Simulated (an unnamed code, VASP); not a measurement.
**WSe2: VASP beside the unnamed code**

POSCAR

```
WSe2
1.0
    3.3303547932      0.0000000000      0.0000000000
   -1.6651773966      2.8841718545      0.0000000000
    0.0000000000      0.0000000000     21.5600000000
Se W
2 1
Direct
    0.6666666667      0.3333333333      0.3441657255
    0.6666666667      0.3333333333      0.4975847619
    0.3333333333      0.6666666667      0.4208585808
```

File INCAR.step1:

```
SYSTEM = WSe2
ALGO     = Normal         ! electronic algorithm
DIPOL    = 0.5 0.5 0.421
EDIFF    = 1E-5           ! SCF threshold, eV
ENCUT    = 440            ! plane-wave cutoff, eV
GGA      = PE             ! functional
GGA_COMPAT= .False.      
IDIPOL   = 3            
ISMEAR   = 0              ! smearing method
LASPH    = .True.         ! aspherical terms in the spheres
LCHARG   = .False.        ! write CHGCAR
LDIPOL   = .True.       
LREAL    = .False.        ! projectors in reciprocal space
LWAVE    = .True.         ! write WAVECAR
NBANDS   = 20             ! bands
NELM     = 120            ! most SCF steps
NELMDL   = -8           
PREC     = Accurate       ! precision mode
SIGMA    = 0.04           ! smearing width, eV
```

The input INCAR.step2:

```
SYSTEM = WSe2
ALGO     = Normal         ! electronic algorithm
BPARAM   = 11.95        
CPARAM   = 0.0093       
DIPOL    = 0.5 0.5 0.421
EDIFF    = 1E-6           ! SCF threshold, eV
ENCUT    = 440            ! plane-wave cutoff, eV
GGA_COMPAT= .False.      
IDIPOL   = 3            
ISIF     = 2              ! what is computed and relaxed
ISMEAR   = 0              ! smearing method
ISTART   = 1            
IVDW_NL  = 2            
LASPH    = .True.         ! aspherical terms in the spheres
LCHARG   = .True.         ! write CHGCAR
LDIPOL   = .True.       
LELF     = .True.         ! ELF
LMIXTAU  = .True.       
LREAL    = .False.        ! projectors in reciprocal space
LUSE_VDW = .True.       
LVACPOTAV= .True.       
LVHAR    = .True.       
LWAVE    = .False.        ! write WAVECAR
METAGGA  = R2SCAN         ! meta-GGA
NBANDS   = 20             ! bands
NELM     = 120            ! most SCF steps
PREC     = Accurate       ! precision mode
SIGMA    = 0.04           ! smearing width, eV
```

The input KPOINTS:

```
k-points
0
Gamma
  12 12 1
  0 0 0
```

Input for the unnamed code:

```yaml
crystal:
  lattice:
    - [3.3303547932, 0.0, 0.0]
    - [-1.6651773966, 2.8841718545, 0.0]
    - [0.0, 0.0, 21.56]
  atoms:
    - { symbol: Se, position: [0.6666666667, 0.3333333333, 0.3441657255] }
    - { symbol: W, position: [0.3333333333, 0.6666666667, 0.4208585808] }
    - { symbol: Se, position: [0.6666666667, 0.3333333333, 0.4975847619] }
basis:
  ecutwfc: 500
kpoints:
  mp_grid: { grid: [12, 12, 1] }
hamiltonian:
  xc: r2scan
  dispersion: rvv10
  pseudopotentials: { kind: paw, paw: { folder: soft_1 } }
scf:
  occupations: { method: gaussian, width: 0.04 }
  n_extra_bands: 7
  max_iter: 160
output:
  forces: true
  eigenvalues: true
  write_density: true
  write_potential: true
  elf: true
  volumetric_format: npy
efield:
  axis: 3
  dipole_correction: true
```

Alike in both runs: task single point; functional r2SCAN; dispersion rVV10; k mesh 12 × 12 × 1; occupations gaussian, width 0.04 eV; no spin polarisation.

|  | VASP | unnamed code |
| --- | --- | --- |
| version | VASP 6.6.1 | unnamed code |
| potentials or method | VASP PAW PBE potentials, release 64 (Se, W_sv), cutoff 440 eV | scalar-relativistic, plane waves, PAW |
| valence electrons in the cell | 26 | 46 |

```csv
,VASP,unnamed code,unnamed code less VASP
gap on the k mesh at the Fermi level (eV),1.58,1.58,+0.003
least direct gap on the mesh (eV),1.58,1.58,+0.003
rms of the force components (eV/Å),0.034,0.007,-0.0269
```

VASP's potentials were made for PBE, not for r2SCAN. VASP's potentials hold 26 valence electrons a cell and the unnamed code's 46, so a difference there can come from the potentials and not from the codes. The unnamed code's warnings: xc potential rough in thin density.

Neither program's run includes spin-orbit coupling.

Run times:

|  | VASP | unnamed code |
| --- | --- | --- |
| wall time | not given | 24 s |
| run on | 1 core | 2 threads |
| processor | AMD EPYC 7R13 (Zen 3) | Arm Neoverse V2 |
| launch command | `mpirun -np 1 vasp_std > vasp.out` | `dft run input.yaml --threads 2 --pin off --max-ram 5120MiB --backend cpu --events-out ev --progress --plain --runs-dir out` |

Each run was timed once on a host shared with other jobs, which can slow it. A run may also have computed things that aren't shown. The unnamed code was a development build. These times show the scale of the cost.
